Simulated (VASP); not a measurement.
# BaRe2 (I4/mmm) in VASP: single point with PBE

Aim: the single point of BaRe2 with PBE.

Everything below comes from runs of VASP 6.6.1. Logs are shortened: lines on timing, memory, paths and dates and some standing lists are left out, and cuts for length are marked.

## (1) The cell of the first run

The structure is tetragonal, space group I4/mmm (No. 139). Conventional cell: a = 3.499 Å, b = 3.499 Å, c = 12.185 Å, α = 90.00°, β = 90.00°, γ = 90.00°. Ba (site symmetry 4/mmm) has 10 Re at 3.29 to 3.74 Å and 4 Ba at 3.50 Å within 4.3 Å. Re (site symmetry 4mm) has 4 Re at 2.52 Å and 1 Ba at 3.29 Å within 3.3 Å.

## (2) Single point, PBE

INCAR reads:

```
PREC     = Accurate       # precision mode
ENCUT    = 520            # plane-wave cutoff, eV
EDIFF    = 1E-6           # SCF threshold, eV
ISMEAR   = 0              # smearing method
SIGMA    = 0.1            # smearing width, eV
LREAL    = False          # projectors in reciprocal space
LASPH    = True           # aspherical terms in the spheres
NELM     = 100            # most SCF steps
ALGO     = Fast           # electronic algorithm
ISIF     = 2              # what is computed and relaxed
LWAVE    = False          # write WAVECAR
LCHARG   = False          # write CHGCAR
GGA      = PE             # functional
NBANDS   = 19             # bands
```

KPOINTS reads:

```
Automatic mesh
0
Gamma
  6 6 6
```

POSCAR reads:

```
BaRe2
1.0
   -1.7497339126      1.7497339126      6.0923509303
    1.7497339126     -1.7497339126      6.0923509303
    1.7497339126      1.7497339126     -6.0923509303
Ba Re
1 2
Direct
    0.0000000000      0.0000000000      0.0000000000
    0.7301718190      0.7301718190      0.0000000000
    0.2698281810      0.2698281810      0.0000000000
```

Potentials or basis: VASP PAW PBE potentials, release 64 (Ba_sv, Re).

The run is started by

```console
cat potpaw_PBE.64/Ba_sv/POTCAR potpaw_PBE.64/Re/POTCAR > POTCAR
mpirun -np 1 vasp_std > vasp.out
```

OUTCAR:

```text
PREC = Accurate
   ENCUT = 520
   EDIFF = 1E-6
   ISMEAR = 0
   LREAL = False
   LASPH = True
   NELM = 100
   ISIF = 2
   GGA = PE

 ion  position               nearest neighbor table
   1  0.000  0.000  0.000-   2 3.29   3 3.29   3 3.74   2 3.74   2 3.74   2 3.74   3 3.74   3 3.74
                             2 3.74   3 3.74
   2  0.730  0.730  0.000-   3 2.52   3 2.52   3 2.52   3 2.52   1 3.29   1 3.74   1 3.74   1 3.74
                             1 3.74
   3  0.270  0.270  0.000-   2 2.52   2 2.52   2 2.52   2 2.52   1 3.29   1 3.74   1 3.74   1 3.74
                             1 3.74

  LATTYP: Found a body centered tetragonal cell.
 ALAT       =     3.4994678252
 C/A-ratio  =     3.4818728073

  Lattice vectors:

 A1 = (  -1.7497339126,   1.7497339126,   6.0923509303)
 A2 = (   1.7497339126,  -1.7497339126,   6.0923509303)
 A3 = (   1.7497339126,   1.7497339126,  -6.0923509303)

Analysis of symmetry for initial positions (statically):
=====================================================================
 Subroutine PRICEL returns:
 Original cell was already a primitive cell.

 Routine SETGRP: Setting up the symmetry group for a
 body centered tetragonal supercell.

 Subroutine GETGRP returns: Found 16 space group operations
 (whereof 16 operations were pure point group operations)
 out of a pool of 16 trial point group operations.

The static configuration has the point symmetry D_4h.

Analysis of symmetry for dynamics (positions and initial velocities):
=====================================================================
 Subroutine PRICEL returns:
 Original cell was already a primitive cell.

 Routine SETGRP: Setting up the symmetry group for a
 body centered tetragonal supercell.

 Subroutine GETGRP returns: Found 16 space group operations
 (whereof 16 operations were pure point group operations)
 out of a pool of 16 trial point group operations.

The dynamic configuration has the point symmetry D_4h.

 Subroutine INISYM returns: Found 16 space group operations
 (whereof 16 operations are pure point group operations),
 and found     1 'primitive' translations

----------------------------------------------------------------------------------------

                                     Primitive cell

  volume of cell :      74.6086

  direct lattice vectors                    reciprocal lattice vectors
    -1.749733913  1.749733913  6.092350930     0.000000000  0.285757735  0.082070125
     1.749733913 -1.749733913  6.092350930     0.285757735  0.000000000  0.082070125
     1.749733913  1.749733913 -6.092350930     0.285757735  0.285757735  0.000000000

  length of vectors
     6.575703566  6.575703566  6.575703566     0.297309584  0.297309584  0.404122465

  position of ions in fractional coordinates (direct lattice)
     0.000000000  0.000000000  0.000000000
     0.730171819  0.730171819  0.000000000
     0.269828181  0.269828181  0.000000000

  ion indices of the primitive-cell ions
   primitive index   ion index
                 1           1
                 2           2
                 3           3

----------------------------------------------------------------------------------------

 KPOINTS: Automatic mesh

Automatic generation of k-mesh.
 Grid dimensions read from file:
 generate k-points for:    6    6    6

 Generating k-lattice:

  Cartesian coordinates                     Fractional coordinates (reciprocal lattice)
     0.000000000  0.047626289  0.013678354     0.166666667  0.000000000  0.000000000
     0.047626289  0.000000000  0.013678354     0.000000000  0.166666667  0.000000000
     0.047626289  0.047626289  0.000000000     0.000000000  0.000000000  0.166666667

  Length of vectors
     0.049551597  0.049551597  0.067353744

  Shift w.r.t. Gamma in fractional coordinates (k-lattice)
     0.000000000  0.000000000  0.000000000

 Subroutine IBZKPT returns following result:
 ===========================================

 Found     30 irreducible k-points:

 Following reciprocal coordinates:
            Coordinates               Weight
  0.000000  0.000000  0.000000      1.000000
  0.166667  0.000000  0.000000      8.000000
  0.333333  0.000000  0.000000      8.000000
  0.500000  0.000000 -0.000000      4.000000
  0.166667  0.166667  0.000000      8.000000
  0.333333  0.166667  0.000000     16.000000
[... 16 lines left out ...]
 -0.333333 -0.333333  0.166667      8.000000
 -0.166667 -0.333333  0.166667      8.000000
 [... further k-points ...]
   k-points           NKPTS =     30   k-points in BZ     NKDIM =     30   number of bands    NBANDS=     19
   number of dos      NEDOS =    301   number of ions     NIONS =      3
   total plane-waves  NPLWV = 125000
   dimension x,y,z NGX =    50 NGY =   50 NGZ =   50
   dimension x,y,z NGXF=   100 NGYF=  100 NGZF=  100
   ions per type =               1   2
   NGX,Y,Z   is equivalent  to a cutoff of  12.64, 12.64, 12.64 a.u.
   NGXF,Y,Z  is equivalent  to a cutoff of  25.28, 25.28, 25.28 a.u.
 SYSTEM =  unknown system
   PREC   = accura    normal or accurate (medium, high low for compatibility)
   ISTART =      0    job   : 0-new  1-cont  2-samecut
   ICHARG =      2    charge: 1-file 2-atom 10-const
   ISPIN  =      1    spin polarized calculation?
   LNONCOLLINEAR =      F non collinear calculations
   LSORBIT =      F    spin-orbit coupling
   LASPH  =      T    aspherical Exc in radial PAW
   ENCUT  =  520.0 eV  38.22 Ry    6.18 a.u.  12.23 12.23 12.23*2*pi/ulx,y,z
   NELM   =    100;   NELMIN=  2; NELMDL= -5     # of ELM steps
   EDIFF  = 0.1E-05   stopping-criterion for ELM
   LREAL  =      F    real-space projection
   EDIFFG = 0.1E-04   stopping-criterion for IOM
   NSW    =      0    number of steps for IOM
   IBRION =     -1    ionic relax: 0-MD 1-quasi-New 2-CG
   NFREE  =      0    steps in history (QN), initial steepest desc. (CG)
   ISIF   =      2    stress and relaxation
   ISYM   =      2    0-nonsym 1-usesym 2-fastsym
   POTIM  = 0.5000    time-step for ionic-motion
   TEBEG  =    0.0;   TEEND  =   0.0 temperature during run
   PSTRESS=    0.0 pullay stress
   NELECT =      24.0000    total number of electrons
   NUPDOWN=      -1.0000    fix difference up-down
   EMIN   =  10.00;   EMAX   =-10.00  energy-range for DOS
   EFERMI =   0.00;   METHOD = LEGACY
   ISMEAR =     0;   SIGMA  =   0.10  broadening in eV -4-tet -1-fermi 0-gaus
   EFERMI_NEDOS =   21; number of points for ismear=-14 and -15
   IALGO  =     68    algorithm
   IMIX   =      4    mixing-type and parameters
     AMIX     =   0.40;   BMIX     =  1.00
     AMIX_MAG =   1.60;   BMIX_MAG =  1.00
  volume/ion in A,a.u.               =      24.87       167.83
  Fermi-wavevector in a.u.,A,eV,Ry     =   1.121714  2.119733 17.119436  1.258243
  Thomas-Fermi vector in A             =   2.258370
   LORBIT       =      0    0 simple, 1 ext, 2 COOP (PROOUT), +10 PAW based schemes
   GGA     = PE    functional components
   LHFCALC =     F    Hartree Fock is set to
   AEXX    =    0.0000 exact exchange contribution
   IVDW    =     0    specifies the selected vdW correction
   LEPSILON=     F    determine dielectric tensor
   LRPA    =     F    only Hartree local field effects (RPA)
 non-spin polarized calculation
 RMM-DIIS sequential band-by-band and
 Gauss-broadening in eV      SIGMA  =   0.10
  energy-cutoff  :      520.00
  volume of cell :       74.61
 maximum number of plane-waves:      2058
 NGX is ok and might be reduce to    50

 number of electron      24.0000000 magnetization

 Free energy of the ion-electron system (eV)
  ---------------------------------------------------
  ext. energy  EPLUGINS =         0.00000000
  ---------------------------------------------------
  free energy    TOTEN  =       -24.39125187 eV

  energy without entropy =      -24.38128977  energy(sigma->0) =      -24.38627082

 E-fermi :   4.4195     XC(G=0): -10.7505

 val. band max:        4.4123896180   @ k =  -0.3333   0.1667   0.0000
 cond. band min:       4.5196752276   @ k =   0.3333   0.3333   0.1667
 fundamental gap:      0.1072856096
 Fermi energy:         4.4195267200

 k-point     1 :       0.0000    0.0000    0.0000
  band No.  band energies     occupation
      1     -23.5262      2.00000
      2      -8.7225      2.00000
      3      -7.9357      2.00000
      4      -7.9357      2.00000
      5      -3.0296      2.00000
      6      -1.3959      2.00000
[... 11 lines left out ...]
     18       9.0857      0.00000
     19       9.0880      0.00000

 k-point     2 :       0.1667    0.0000    0.0000
  band No.  band energies     occupation
      1     -23.4713      2.00000
      2      -8.6656      2.00000
      3      -8.4639      2.00000
      4      -7.8878      2.00000
      5      -2.4486      2.00000
      6      -0.9654      2.00000
[... 11 lines left out ...]
     18       8.4691      0.00000
     19       8.8443      0.00000

 k-point     3 :       0.3333    0.0000    0.0000
  band No.  band energies     occupation
      1     -23.3581      2.00000
      2      -9.3644      2.00000
      3      -8.5392      2.00000
      4      -7.7894      2.00000
      5      -1.0144      2.00000
      6      -0.0029      2.00000
[... 11 lines left out ...]
     18       7.4877      0.00000
     19       8.5065      0.00000

 k-point     4 :       0.5000    0.0000   -0.0000
  band No.  band energies     occupation
      1     -23.2996      2.00000
      2      -9.7612      2.00000
      3      -8.4702      2.00000
      4      -7.7387      2.00000
      5       0.0080      2.00000
      6       0.2694      2.00000
[... 11 lines left out ...]
     18       7.6557      0.00000
     19       9.0288      0.00000

 k-point     5 :       0.1667    0.1667    0.0000
  band No.  band energies     occupation
      1     -23.4168      2.00000
      2      -8.6182      2.00000
      3      -8.4340      2.00000
      4      -8.3749      2.00000
      5      -1.9536      2.00000
      6      -0.5143      2.00000
[... 11 lines left out ...]
     18       7.7591      0.00000
     19       8.1694      0.00000

 k-point     6 :       0.3333    0.1667    0.0000
  band No.  band energies     occupation
      1     -23.3048      2.00000
      2      -9.2935      2.00000
      3      -8.4867      2.00000
      4      -8.2843      2.00000
      5      -0.8515      2.00000
      6       0.4620      2.00000
[... 11 lines left out ...]
     18       7.8974      0.00000
     19       8.0325      0.00000

 k-point     7 :       0.5000    0.1667    0.0000
  band No.  band energies     occupation
      1     -23.2472      2.00000
      2      -9.6864      2.00000
      3      -8.4060      2.00000
      4      -8.2242      2.00000
      5       0.0510      2.00000
      6       0.2663      2.00000
[... 11 lines left out ...]
     18       7.5471      0.00000
     19       9.8480      0.00000

 k-point     8 :      -0.3333    0.1667    0.0000
  band No.  band energies     occupation
      1     -23.3053      2.00000
      2      -9.2951      2.00000
      3      -8.4647      2.00000
      4      -8.2859      2.00000
      5      -0.9034      2.00000
      6       0.4225      2.00000
[... 256 lines left out ...]
 k-point    20 :       0.5000    0.5000    0.1667
  band No.  band energies     occupation
      1     -23.1951      2.00000
      2      -9.1733      2.00000
      3      -9.1168      2.00000
      4      -8.3607      2.00000
      5      -0.3043      2.00000
      6       0.7527      2.00000
[... 11 lines left out ...]
     18       8.3947      0.00000
     19      10.4267      0.00000

 k-point    21 :      -0.3333    0.5000    0.1667
  band No.  band energies     occupation
      1     -23.3042      2.00000
      2      -9.2916      2.00000
      3      -8.5086      2.00000
      4      -8.2830      2.00000
      5      -0.8017      2.00000
      6       0.5044      2.00000
[... 11 lines left out ...]
     18       8.1911      0.00000
     19       9.3753      0.00000

 k-point    22 :      -0.1667    0.5000    0.1667
  band No.  band energies     occupation
      1     -23.3574      2.00000
      2      -9.3617      2.00000
      3      -8.5683      2.00000
      4      -7.7877      2.00000
      5      -0.9816      2.00000
      6       0.0371      2.00000
[... 11 lines left out ...]
     18       7.8242      0.00000
     19       8.5348      0.00000

 k-point    23 :      -0.3333   -0.3333    0.1667
  band No.  band energies     occupation
      1     -23.4157      2.00000
      2      -8.6655      2.00000
      3      -8.4314      2.00000
      4      -8.3716      2.00000
      5      -1.7906      2.00000
      6      -0.5098      2.00000
[... 11 lines left out ...]
     18       7.7827      0.00000
     19       9.6659      0.00000

 k-point    24 :      -0.1667   -0.3333    0.1667
  band No.  band energies     occupation
      1     -23.4703      2.00000
      2      -8.7160      2.00000
      3      -8.4601      2.00000
      4      -7.8855      2.00000
      5      -2.2875      2.00000
      6      -0.9654      2.00000
[... 11 lines left out ...]
     18       8.7252      0.00000
     19       8.9809      0.00000

 [... further k-points ...]

------------------------ aborting loop because EDIFF is reached ----------------------------------------

  FORCE on cell =-STRESS in cart. coord.  units (eV):
  Direction    XX          YY          ZZ          XY          YZ          ZX
  --------------------------------------------------------------------------------------
  -------------------------------------------------------------------------------------
  Total       -0.1051802     -0.1051802      0.4803485      0.0000000     -0.0000000      0.0000000
  in kB       -2.2586843     -2.2586843     10.3152116      0.0000000     -0.0000000      0.0000000
  external PRESSURE =       1.9326144 kB  Pullay stress =       0.0000000 kB

 VOLUME and BASIS-vectors are now :
 -----------------------------------------------------------------------------
  energy-cutoff  :      520.00
  volume of cell :       74.61
      direct lattice vectors                 reciprocal lattice vectors
    -1.749733913  1.749733913  6.092350930     0.000000000  0.285757735  0.082070125
     1.749733913 -1.749733913  6.092350930     0.285757735  0.000000000  0.082070125
     1.749733913  1.749733913 -6.092350930     0.285757735  0.285757735  0.000000000

 POSITION                                       TOTAL-FORCE (eV/Angst)
 -----------------------------------------------------------------------------------
      0.00000      0.00000      0.00000         0.000000      0.000000      0.000000
      0.00000      0.00000      8.89693        -0.000000     -0.000000      0.012623
      0.00000      0.00000      3.28778        -0.000000     -0.000000     -0.012623
 -----------------------------------------------------------------------------------
    total drift:                               -0.000000     -0.000000      0.000000

  FREE ENERGIE OF THE ION-ELECTRON SYSTEM (eV)
  ---------------------------------------------------
  free  energy   TOTEN  =       -24.3912518653 eV

  energy  without entropy=      -24.3812897689  energy(sigma->0) =      -24.38627082
```

Run time: 4.8 min. Hardware: 1 thread of Oxide Virtual Turin-like, shared host; peak memory 0.33 GiB.

Results:

```yaml
Free_energy: -24.3913 eV
Pressure: 0.2 GPa
Largest_force: 0.013 eV/Å
Band_gap_on_the_k_mesh: zero (bands 12 and 13 overlap by 0.77 eV)
```

Forces in eV/Å, atoms in the order of the input:
```
Ba   0.000  0.000  0.000
Re   0.000  0.000  0.013
Re   0.000  0.000 -0.013
```

Stress tensor (GPa, compression positive):
```
-0.23  0.00  0.00
 0.00 -0.23  0.00
 0.00  0.00  1.03
```

Caveat: spin-orbit coupling is left out, which moves the levels of the heavy elements.

The gap in the log of VASP goes by the Fermi energy; the results here count the filled bands.